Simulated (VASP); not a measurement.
Set up this calculation in VASP 6.6.1, as the native input.

| Property | Result |
| --- | --- |
| Task | single point |
| Functional | r2SCAN |
| Potentials or basis | VASP PAW PBE potentials, release 64 (Cu) |
| Cutoff | 660 eV |
| k mesh | 16 × 16 × 16 |
| Occupations | methfessel-paxton, width 0.05 eV |
| Spin | no spin polarisation |
| Dipole correction | no |
| Further INCAR settings | ALGO = Normal; EDIFF = 1e-06; NBANDS = 12 |

Cu:

```
Cu
1.0
     0.00000    1.78873    1.78873
     1.78873    0.00000    1.78873
     1.78873    1.78873    0.00000
Cu
1
Direct
  0.00000 0.00000 0.00000
```

These files were run (other wordings do the same):

POSCAR

```
Cu
1.0
    0.0000000000      1.7887276020      1.7887276020
    1.7887276020      0.0000000000      1.7887276020
    1.7887276020      1.7887276020      0.0000000000
Cu
1
Direct
    0.0000000000      0.0000000000      0.0000000000
```

INCAR.step1

```
PREC = Accurate
ENCUT = 660
ISMEAR = 1
SIGMA = 0.05
LREAL = F
LASPH = T
NELM = 120
NBANDS = 12
GGA = PE
ALGO = Normal
EDIFF = 1E-5
LWAVE = T
LCHARG = F
GGA_COMPAT = F
```

INCAR.step2

```
PREC = Accurate
ENCUT = 660
EDIFF = 1E-6
ISMEAR = 1
SIGMA = 0.05
LREAL = F
LASPH = T
NELM = 120
ALGO = Normal
ISIF = 2
LWAVE = F
LCHARG = T
METAGGA = R2SCAN
LMIXTAU = T
LELF = T
LVHAR = T
NBANDS = 12
ISTART = 1
GGA_COMPAT = F
```

KPOINTS

```
regular mesh
0
Gamma
  16 16 16
```

Potentials or basis: VASP PAW PBE potentials, release 64 (Cu).

The run is started by

```sh
$ cat potpaw_PBE.64/Cu/POTCAR > POTCAR
$ cp INCAR.step1 INCAR
$ mpirun -np 1 vasp_std > vasp.out
$ cp INCAR.step2 INCAR
$ mpirun -np 1 vasp_std > vasp.out
```

Results of the run:

```
Pressure               : 0.4 GPa
Band gap on the k mesh : zero (an odd number of electrons rules out a gap without spin polarisation)
```

Caveat: the PAW data sets were made with another functional, which shifts forces and pressure a little.

It took 80 s on 1 thread of Intel Xeon 8481C, with other jobs on the host, peak memory 0.16 GiB.
